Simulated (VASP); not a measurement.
# Cu (Fm-3m) in VASP: single point with LDA

Aim: the single point of Cu with LDA.

Program: VASP 6.6.1. These are calculated values, not measurements. Logs are shortened: lines on timing, memory, paths and dates and some standing lists are left out, and cuts for length are marked.

### Step 1. The cell of the first run

Symmetry: Fm-3m, No. 225, cubic system. The conventional cell has a = 3.518 Å, b = 3.518 Å, c = 3.518 Å, α = 90.00°, β = 90.00°, γ = 90.00°. Within 3.3 Å of Cu (site symmetry m-3m) lie 12 Cu at 2.49 Å.

### Step 2. Single point, LDA

INCAR reads:

```
SYSTEM = Cu
PREC = Accurate
ENCUT = 600
EDIFF = 1E-6
ISMEAR = 0
SIGMA = 0.1
LREAL = .False.
LASPH = .True.
NELM = 120
ALGO = Normal
ISIF = 2
LWAVE = .False.
LCHARG = .True.
LELF = .True.
LVHAR = .True.
NBANDS = 12
GGA_COMPAT = .False.
```

KPOINTS reads:

```
regular mesh
0
Gamma
  20 20 20
  0 0 0
```

POSCAR reads:

```
Cu
1.0
    0.0000000000      1.7589678522      1.7589678522
    1.7589678522      0.0000000000      1.7589678522
    1.7589678522      1.7589678522      0.0000000000
Cu
1
Direct
    0.0000000000      0.0000000000      0.0000000000
```

Potentials or basis: VASP PAW LDA potentials, release 64 (Cu).

Started as:

```
cat potpaw_LDA.64/Cu/POTCAR > POTCAR
mpirun -np 1 vasp_std > vasp.out
```

OUTCAR:

```text
SYSTEM = Cu
   PREC = Accurate
   ENCUT = 600
   EDIFF = 1E-6
   ISMEAR = 0
   LREAL = .False.
   LASPH = .True.
   NELM = 120
   ISIF = 2

 ion  position               nearest neighbor table
   1  0.000  0.000  0.000-

  LATTYP: Found a face centered cubic cell.
 ALAT       =     3.5179357044

  Lattice vectors:

 A1 = (   0.0000000000,   1.7589678522,   1.7589678522)
 A2 = (   1.7589678522,   0.0000000000,   1.7589678522)
 A3 = (   1.7589678522,   1.7589678522,   0.0000000000)

Analysis of symmetry for initial positions (statically):
=====================================================================
 Subroutine PRICEL returns:
 Original cell was already a primitive cell.

 Routine SETGRP: Setting up the symmetry group for a
 face centered cubic supercell.

 Subroutine GETGRP returns: Found 48 space group operations
 (whereof 48 operations were pure point group operations)
 out of a pool of 48 trial point group operations.

The static configuration has the point symmetry O_h .

Analysis of symmetry for dynamics (positions and initial velocities):
=====================================================================
 Subroutine PRICEL returns:
 Original cell was already a primitive cell.

 Routine SETGRP: Setting up the symmetry group for a
 face centered cubic supercell.

 Subroutine GETGRP returns: Found 48 space group operations
 (whereof 48 operations were pure point group operations)
 out of a pool of 48 trial point group operations.

The dynamic configuration has the point symmetry O_h .

 Subroutine INISYM returns: Found 48 space group operations
 (whereof 48 operations are pure point group operations),
 and found     1 'primitive' translations

----------------------------------------------------------------------------------------

                                     Primitive cell

  volume of cell :      10.8844

  direct lattice vectors                    reciprocal lattice vectors
     0.000000000  1.758967852  1.758967852    -0.284257611  0.284257611  0.284257611
     1.758967852  0.000000000  1.758967852     0.284257611 -0.284257611  0.284257611
     1.758967852  1.758967852  0.000000000     0.284257611  0.284257611 -0.284257611

  length of vectors
     2.487556192  2.487556192  2.487556192     0.492348625  0.492348625  0.492348625

  position of ions in fractional coordinates (direct lattice)
     0.000000000  0.000000000  0.000000000

  ion indices of the primitive-cell ions
   primitive index   ion index
                 1           1

----------------------------------------------------------------------------------------

 KPOINTS: regular mesh

Automatic generation of k-mesh.
 Grid dimensions read from file:
 generate k-points for:   20   20   20

 Generating k-lattice:

  Cartesian coordinates                     Fractional coordinates (reciprocal lattice)
    -0.014212881  0.014212881  0.014212881     0.050000000  0.000000000  0.000000000
     0.014212881 -0.014212881  0.014212881     0.000000000  0.050000000  0.000000000
     0.014212881  0.014212881 -0.014212881     0.000000000  0.000000000  0.050000000

  Length of vectors
     0.024617431  0.024617431  0.024617431

  Shift w.r.t. Gamma in fractional coordinates (k-lattice)
     0.000000000  0.000000000  0.000000000

 Subroutine IBZKPT returns following result:
 ===========================================

 Found    256 irreducible k-points:

 Following reciprocal coordinates:
            Coordinates               Weight
  0.000000  0.000000  0.000000      1.000000
  0.050000  0.000000  0.000000      8.000000
  0.100000  0.000000  0.000000      8.000000
  0.150000  0.000000  0.000000      8.000000
  0.200000  0.000000  0.000000      8.000000
  0.250000  0.000000  0.000000      8.000000
[... 16 lines left out ...]
 -0.400000  0.050000  0.000000     24.000000
 -0.350000  0.050000  0.000000     24.000000
 [... further k-points ...]
   k-points           NKPTS =    256   k-points in BZ     NKDIM =    256   number of bands    NBANDS=     12
   number of dos      NEDOS =    301   number of ions     NIONS =      1
   total plane-waves  NPLWV =   8000
   dimension x,y,z NGX =    20 NGY =   20 NGZ =   20
   dimension x,y,z NGXF=    40 NGYF=   40 NGZF=   40
   ions per type =               1
   NGX,Y,Z   is equivalent  to a cutoff of  13.37, 13.37, 13.37 a.u.
   NGXF,Y,Z  is equivalent  to a cutoff of  26.73, 26.73, 26.73 a.u.
 SYSTEM =  Cu
   PREC   = accura    normal or accurate (medium, high low for compatibility)
   ISTART =      0    job   : 0-new  1-cont  2-samecut
   ICHARG =      2    charge: 1-file 2-atom 10-const
   ISPIN  =      1    spin polarized calculation?
   LNONCOLLINEAR =      F non collinear calculations
   LSORBIT =      F    spin-orbit coupling
   LASPH  =      T    aspherical Exc in radial PAW
   ENCUT  =  600.0 eV  44.10 Ry    6.64 a.u.   4.97  4.97  4.97*2*pi/ulx,y,z
   NELM   =    120;   NELMIN=  2; NELMDL= -5     # of ELM steps
   EDIFF  = 0.1E-05   stopping-criterion for ELM
   LREAL  =      F    real-space projection
   EDIFFG = 0.1E-04   stopping-criterion for IOM
   NSW    =      0    number of steps for IOM
   IBRION =     -1    ionic relax: 0-MD 1-quasi-New 2-CG
   NFREE  =      0    steps in history (QN), initial steepest desc. (CG)
   ISIF   =      2    stress and relaxation
   ISYM   =      2    0-nonsym 1-usesym 2-fastsym
   POTIM  = 0.5000    time-step for ionic-motion
   TEBEG  =    0.0;   TEEND  =   0.0 temperature during run
   PSTRESS=    0.0 pullay stress
   NELECT =      11.0000    total number of electrons
   NUPDOWN=      -1.0000    fix difference up-down
   EMIN   =  10.00;   EMAX   =-10.00  energy-range for DOS
   EFERMI =   0.00;   METHOD = LEGACY
   ISMEAR =     0;   SIGMA  =   0.10  broadening in eV -4-tet -1-fermi 0-gaus
   EFERMI_NEDOS =   21; number of points for ismear=-14 and -15
   IALGO  =     38    algorithm
   IMIX   =      4    mixing-type and parameters
     AMIX     =   0.40;   BMIX     =  1.00
     AMIX_MAG =   1.60;   BMIX_MAG =  1.00
  volume/ion in A,a.u.               =      10.88        73.45
  Fermi-wavevector in a.u.,A,eV,Ry     =   1.642875  3.104583 36.722640  2.699038
  Thomas-Fermi vector in A             =   2.733104
   LORBIT       =      0    0 simple, 1 ext, 2 COOP (PROOUT), +10 PAW based schemes
   GGA     = CA    functional components
   LHFCALC =     F    Hartree Fock is set to
   AEXX    =    0.0000 exact exchange contribution
   IVDW    =     0    specifies the selected vdW correction
   LEPSILON=     F    determine dielectric tensor
   LRPA    =     F    only Hartree local field effects (RPA)
 non-spin polarized calculation
 Gauss-broadening in eV      SIGMA  =   0.10
  energy-cutoff  :      600.00
  volume of cell :       10.88
 maximum number of plane-waves:       380
   NGX =  9   NGY =  9   NGZ =  9

 number of electron      10.9999998 magnetization

 Free energy of the ion-electron system (eV)
  ---------------------------------------------------
  ext. energy  EPLUGINS =         0.00000000
  ---------------------------------------------------
  free energy    TOTEN  =        -4.70904734 eV

  energy without entropy =       -4.70779779  energy(sigma->0) =       -4.70842256

 E-fermi :   8.3825     XC(G=0): -13.5866

 val. band max:        8.3262963677   @ k =   0.4500   0.3000   0.0000
 cond. band min:       8.3932715515   @ k =   0.5000   0.2500   0.1000
 fundamental gap:      0.0669751838
 Fermi energy:         8.3824898209

 k-point     1 :       0.0000    0.0000    0.0000
  band No.  band energies     occupation
      1      -1.5799      2.00000
      2       5.0722      2.00000
      3       5.0722      2.00000
      4       5.0722      2.00000
      5       6.0229      2.00000
      6       6.0229      2.00000
      7      31.7310      0.00000
      8      34.8549      0.00000
      9      34.8549      0.00000
     10      34.8549      0.00000
     11      37.4738      0.00000
     12      37.4738      0.00000

 k-point     2 :       0.0500    0.0000    0.0000
  band No.  band energies     occupation
      1      -1.4832      2.00000
      2       5.0498      2.00000
      3       5.0921      2.00000
      4       5.0921      2.00000
      5       6.0148      2.00000
      6       6.0148      2.00000
      7      31.2995      0.00000
      8      33.5296      0.00000
      9      34.5506      0.00000
     10      34.5506      0.00000
     11      37.9070      0.00000
     12      37.9070      0.00000

 k-point     3 :       0.1000    0.0000    0.0000
  band No.  band energies     occupation
      1      -1.1958      2.00000
      2       4.9877      2.00000
      3       5.1453      2.00000
      4       5.1453      2.00000
      5       5.9963      2.00000
      6       5.9963      2.00000
      7      29.3953      0.00000
      8      32.6808      0.00000
      9      33.9547      0.00000
     10      33.9547      0.00000
     11      38.8481      0.00000
     12      38.8481      0.00000
[... 286 lines left out ...]
 k-point    23 :      -0.4000    0.0500    0.0000
  band No.  band energies     occupation
      1       2.7070      2.00000
      2       5.0485      2.00000
      3       5.1016      2.00000
      4       5.8663      2.00000
      5       6.5247      2.00000
      6       7.0155      2.00000
      7      14.2609      0.00000
      8      29.1570      0.00000
      9      31.1227      0.00000
     10      32.0216      0.00000
     11      35.0008      0.00000
     12      36.4419      0.00000

 k-point    24 :      -0.3500    0.0500    0.0000
  band No.  band energies     occupation
      1       2.3702      2.00000
      2       5.1058      2.00000
      3       5.1516      2.00000
      4       5.2914      2.00000
      5       6.3768      2.00000
      6       6.6933      2.00000
      7      16.1737      0.00000
      8      29.1249      0.00000
      9      31.5143      0.00000
     10      32.7977      0.00000
     11      35.0703      0.00000
     12      36.9183      0.00000

 [... further k-points ...]

------------------------ aborting loop because EDIFF is reached ----------------------------------------

  FORCE on cell =-STRESS in cart. coord.  units (eV):
  Direction    XX          YY          ZZ          XY          YZ          ZX
  --------------------------------------------------------------------------------------
  -------------------------------------------------------------------------------------
  Total        0.0668363      0.0668363      0.0668363     -0.0000000     -0.0000000      0.0000000
  in kB        9.8382790      9.8382790      9.8382790     -0.0000000     -0.0000000      0.0000000
  external PRESSURE =       9.8382790 kB  Pullay stress =       0.0000000 kB

 VOLUME and BASIS-vectors are now :
 -----------------------------------------------------------------------------
  energy-cutoff  :      600.00
  volume of cell :       10.88
      direct lattice vectors                 reciprocal lattice vectors
     0.000000000  1.758967852  1.758967852    -0.284257611  0.284257611  0.284257611
     1.758967852  0.000000000  1.758967852     0.284257611 -0.284257611  0.284257611
     1.758967852  1.758967852  0.000000000     0.284257611  0.284257611 -0.284257611

 POSITION                                       TOTAL-FORCE (eV/Angst)
 -----------------------------------------------------------------------------------
      0.00000      0.00000      0.00000         0.000000     -0.000000      0.000000
 -----------------------------------------------------------------------------------
    total drift:                                0.000000      0.000000      0.000000

  FREE ENERGIE OF THE ION-ELECTRON SYSTEM (eV)
  ---------------------------------------------------
  free  energy   TOTEN  =        -4.7090473418 eV

  energy  without entropy=       -4.7077977857  energy(sigma->0) =       -4.70842256
```

Run time: 25 s. Hardware: 1 thread of Intel Xeon 8481C, shared host; peak memory 0.15 GiB.

What came out:

```yaml
Free_energy: -4.7090 eV
Pressure: 1.0 GPa
Band_gap_on_the_k_mesh: zero (an odd number of electrons rules out a gap without spin polarisation)
```

The gap in the log of VASP goes by the Fermi energy; the results here count the filled bands.